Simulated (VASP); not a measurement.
Here is a VASP 6.6.1 calculation.

The input INCAR:

```
SYSTEM = Ag
PREC = Accurate ; ENCUT = 500
EDIFF = 1E-6 ; ISMEAR = -1
SIGMA = 0.05 ; LREAL = .False.
LASPH = .True. ; NELM = 120
ALGO = Normal ; ISIF = 2
LWAVE = .False. ; LCHARG = .False.
GGA = PS ; NBANDS = 30
GGA_COMPAT = .False.
```

Contents of KPOINTS:

```
Automatic mesh
0
Gamma
  9 9 3
  0 0 0
```

POSCAR

```
Ag
1.0
    2.8862000000      0.0000000000      0.0000000000
   -1.4431000000      2.4995225200      0.0000000000
    0.0000000000      0.0000000000     10.0000000000
Ag
4
Direct
    0.3333333340      0.6666666680      0.2500000000
    0.6666666660      0.3333333320      0.7500000000
    0.0000000000      0.0000000000      0.0000000000
    0.0000000000      0.0000000000      0.5000000000
```

Potentials or basis: VASP PAW PBE potentials, release 64 (Ag).

Launch:

```console
$ cat potpaw_PBE.64/Ag/POTCAR > POTCAR
$ mpirun -np 1 vasp_std > vasp.out
```

Predict the pressure.

-7.2 GPa.

Predict the band gap on the k mesh.

zero (bands 22 and 23 overlap by 6.59 eV).

Stress tensor (GPa, compression positive):
```
 -5.55   0.00   0.00
  0.00  -5.55   0.00
  0.00   0.00 -10.46
```

Caveat: the cell stands under tension; the PAW data sets were made with another functional, which shifts forces and pressure a little.

The PBEsol single point behind this (4 atoms in its input) took 22 s on one MPI rank of Intel Xeon (Emerald Rapids). The host was shared with other jobs.
